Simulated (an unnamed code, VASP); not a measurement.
**Two plane-wave programs on AlIn3Sb2N2**

```
Al In Sb N
1.0
     5.47309    0.00000    0.00000
    -2.73655    4.73984    0.00000
     0.00000    0.00000    8.21874
Al In Sb N
1 3 2 2
Cartesian
  0.0000 3.1599 0.0000
  0.0000 3.1599 5.5318
  0.0000 3.1599 2.6869
  0.0000 0.0000 0.0000
  2.7365 1.5799 5.5696
  2.7365 1.5799 2.6491
  0.0000 0.0000 4.6678
  0.0000 0.0000 3.5509
```

Alike in both runs: functional PBE; k mesh 3 × 3 × 2; occupations gaussian, width 0.15 eV; no spin polarisation.

The unnamed code relaxed the structure, and its values are those at the end. VASP's run is a single point on that final structure, the one shown.

|  | VASP | unnamed code |
| --- | --- | --- |
| version | VASP 6.6.1 | unnamed code |
| potentials or method | VASP PAW PBE potentials, release 64 (Al, In_d, Sb_d_GW, N_h) | scalar-relativistic, plane waves, PAW |
| plane-wave cutoff (eV) | 1330 | 420 |
| valence electrons in the cell | 82 | 82 |

|  | VASP | unnamed code | unnamed code less VASP |
| --- | --- | --- | --- |
| gap on the k mesh at the Fermi level (eV) | none | none | - |
| pressure (GPa) | 0.0 | 0.0 | +0.03 |
| rms of the force components (eV/Å) | 0.023 | 0.024 | +0.0010 |

A gap of «none» marks a metal or a gap that the smearing closes.

The k mesh is coarse, so the values compare programs but aren't converged. Spin-orbit coupling is off throughout.

Run times:

- unnamed code: 30 s of wall time on 1 thread of an Intel Xeon 6975P-C (Granite Rapids), started by `dft run input.yaml --threads 1 --pin off --max-ram 2560MiB --backend cpu --events-out ev --progress --plain --runs-dir out`.

Each time is that of a single run on a host shared with other jobs, which can slow it. The unnamed code's time covers its whole relaxation, of 8 steps. The unnamed code was a development build. These times show the scale of the cost.
